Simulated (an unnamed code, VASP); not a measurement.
**Two plane-wave programs on KCd2P2**

```
K Cd P
1.0
     2.18413   -3.77900    0.00328
    -6.55472   -3.78078   -0.02234
    -0.02358   -0.00554   -7.97994
K Cd P
2 4 4
Direct
  0.00009 0.00000 0.00000
  0.50004 0.49999 0.00000
  0.49978 0.83371 0.37004
  0.00020 0.33370 0.37012
  0.99988 0.66630 0.62987
  0.50005 0.16629 0.62999
  0.50031 0.83270 0.71702
  0.00045 0.33273 0.71706
  0.99943 0.66728 0.28292
  0.49977 0.16729 0.28299
```

Change from the starting cell: cell x2, atoms moved at random (sigma 0.15 Å) and cell strained at random (1.5 %), then relaxed without symmetry.

Alike in both runs: functional PBE; k mesh 6 × 4 × 4; occupations gaussian, width 0.2 eV; no spin polarisation.

The unnamed code relaxed the structure, and its values are those at the end. VASP's run is a single point on that final structure, the one shown.

|  | VASP | unnamed code |
| --- | --- | --- |
| version | VASP 6.6.1 | unnamed code |
| potentials or method | VASP PAW PBE potentials, release 64 (K_sv, Cd, P) | scalar-relativistic, plane waves, PAW |
| plane-wave cutoff (eV) | 520 | 420 |
| valence electrons in the cell | 86 | 118 |

VASP gave:

- gap on the k mesh at the Fermi level (eV): none
- pressure (GPa): 0.2
- rms of the force components (eV/Å): 0.011

Problem. Which values does the unnamed code return?

Solution. gap on the k mesh at the Fermi level (eV): none; pressure (GPa): 0.0; rms of the force components (eV/Å): 0.004.

A gap of «none» marks a metal or a gap that the smearing closes. VASP's potentials hold 86 valence electrons a cell and the unnamed code's 118, so a difference there can come from the potentials and not from the codes.

Run times:

- unnamed code: 5.6 min of wall time on 1 thread of an Intel Xeon Platinum 8375C (Ice Lake), started by `dft run input.yaml --threads 1 --pin off --max-ram 3072MiB --backend cpu --events-out ev --progress --plain --runs-dir out`.

Each time is that of a single run on a shared host, so it is rough. The unnamed code's time covers its whole relaxation, of 5 steps. The unnamed code was a development build.
